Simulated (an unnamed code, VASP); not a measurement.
# Two plane-wave programs on Pt

```
CELL_PARAMETERS angstrom
0.00000 2.62401 2.62401
2.62401 0.00000 2.62401
2.62401 2.62401 0.00000
ATOMIC_POSITIONS crystal
Pt 0.50000 0.50000 0.50000
Pt 0.75000 0.75000 0.75000
```

Alike in both runs: task relaxation of cell and atoms; functional PBEsol; k mesh 6 × 6 × 6; occupations gaussian, width 0.1 eV; no spin polarisation.

|  | VASP | unnamed code |
| --- | --- | --- |
| version | VASP 6.6.1 | unnamed code |
| potentials or method | VASP PAW PBE potentials, release 64 (Pt), cutoff 600 eV | scalar-relativistic, plane waves, PAW |
| valence electrons in the cell | 20 | 36 |

The unnamed code gave:

* gap on the k mesh at the Fermi level, each at its own relaxed structure (eV): none
* relaxed volume (Å³/atom): 23.04
* relaxed length of the cell vector where the two differ most in proportion (Å): 4.024

Q: Estimate VASP's values.

A: gap on the k mesh at the Fermi level, each at its own relaxed structure (eV): none; relaxed volume (Å³/atom): 22.94; relaxed length of the cell vector where the two differ most in proportion (Å): 4.018.

VASP's potentials were made for PBE, not for PBEsol. A gap of «none» marks a metal or a gap that the smearing closes. VASP's potentials hold 20 valence electrons a cell and the unnamed code's 36, so a difference there can come from the potentials and not from the codes.

Spin-orbit coupling is off throughout. Noted on VASP's run: the volume moved by over 15 %.
